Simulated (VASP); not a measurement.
## ScAl2: single point with PBEsol

The system is ScAl2.

```xyz
6
Lattice="0.0000 3.7777 3.7777 3.7777 0.0000 3.7777 3.7777 3.7777 0.0000" Properties=species:S:1:pos:R:3 pbc="T T T"
Sc    3.7777    3.7777    3.7777
Sc    5.6665    5.6665    5.6665
Al    0.9444    0.9444    0.9444
Al    0.9444    2.8332    2.8332
Al    2.8332    0.9444    2.8332
Al    2.8332    2.8332    0.9444
```

```json
{"Program": "VASP 6.6.1", "Task": "single point", "Functional": "PBEsol", "Potentials or basis": "VASP PAW PBE potentials, release 64 (Sc_sv, Al)", "Cutoff": "520 eV", "k mesh": "8 × 8 × 8", "Occupations": "tetrahedron", "Spin": "no spin polarisation", "Dipole correction": "no", "Further INCAR settings": "ALGO = Normal; EDIFF = 1e-07; NBANDS = 26"}
```

| Item | Value |
| --- | --- |
| Pressure | -0.9 GPa |
| Band gap on the k mesh | zero (bands 17 and 18 overlap by 2.36 eV) |

Levels at points of the mesh, in eV from the Fermi level:
```csv
k point,band 13,band 14,band 15,band 16,band 17,band 18,band 19,band 20,band 21,band 22
"(0.00, 0.00, 0.00)",-2.49,-2.39,-2.39,-2.39,-1.67,-1.67,0.36,2.14,2.14,2.14
"(0.50, 0.00, 0.00)",-3.60,-1.83,-1.83,-0.33,-0.11,-0.11,1.69,1.69,1.97,2.62
"(0.50, 0.50, 0.00)",-3.52,-3.52,0.28,0.28,0.69,0.69,0.85,0.85,1.07,1.07
```

It took 36 s on 1 thread of Intel(R) Xeon(R) 6975P-C (Granite Rapids), with other jobs on the host, peak memory 0.27 GiB.

Caveat: the PAW data sets were made with another functional, which shifts forces and pressure a little; tetrahedron occupations give inexact forces and stress in metals.
